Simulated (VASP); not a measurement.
Set up this calculation in VASP 6.6.1, as the native input.

- Task: single point
- Functional: PBE
- Potentials or basis: VASP PAW PBE potentials, release 64 (W_sv)
- Cutoff: 500 eV
- k mesh: 17 × 17 × 17
- Occupations: fermi-dirac, width 0.5 eV
- Spin: no spin polarisation
- Dipole correction: no
- Further INCAR settings: ALGO = Normal; EDIFF = 1e-06; NBANDS = 13

The structure of W lies in POSCAR:

```
W
1.0
   -1.5966039215      1.5966039215      1.5966039215
    1.5966039215     -1.5966039215      1.5966039215
    1.5966039215      1.5966039215     -1.5966039215
W
1
Direct
    0.0000000000      0.0000000000      0.0000000000
```

These files were run (other wordings do the same):

INCAR

```
ALGO = Normal
EDIFF = 1E-6
ENCUT = 500
GGA = PE
GGA_COMPAT = False
ISIF = 2
ISMEAR = -1
LASPH = True
LCHARG = True
LELF = True
LREAL = False
LVHAR = True
LWAVE = False
NBANDS = 13
NELM = 120
PREC = Accurate
SIGMA = 0.5
```

KPOINTS

```
k-points
0
Gamma
  17 17 17
```

Potentials or basis: VASP PAW PBE potentials, release 64 (W_sv).

Run with:

```console
$ cat potpaw_PBE.64/W_sv/POTCAR > POTCAR
$ mpirun -np 1 vasp_std > vasp.out
```

Results of the run:

| Property | Result |
| --- | --- |
| Pressure | 0.5 GPa |
| Band gap on the k mesh | zero (bands 7 and 8 overlap by 5.77 eV) |

Caveat: so wide a smearing shifts energies and pressures; spin-orbit coupling is left out, which moves the levels of the heavy elements.

Run time: 21 s on 1 thread of Intel(R) Xeon(R) Processor (Emerald Rapids), with other jobs on the host, peak memory 0.15 GiB.
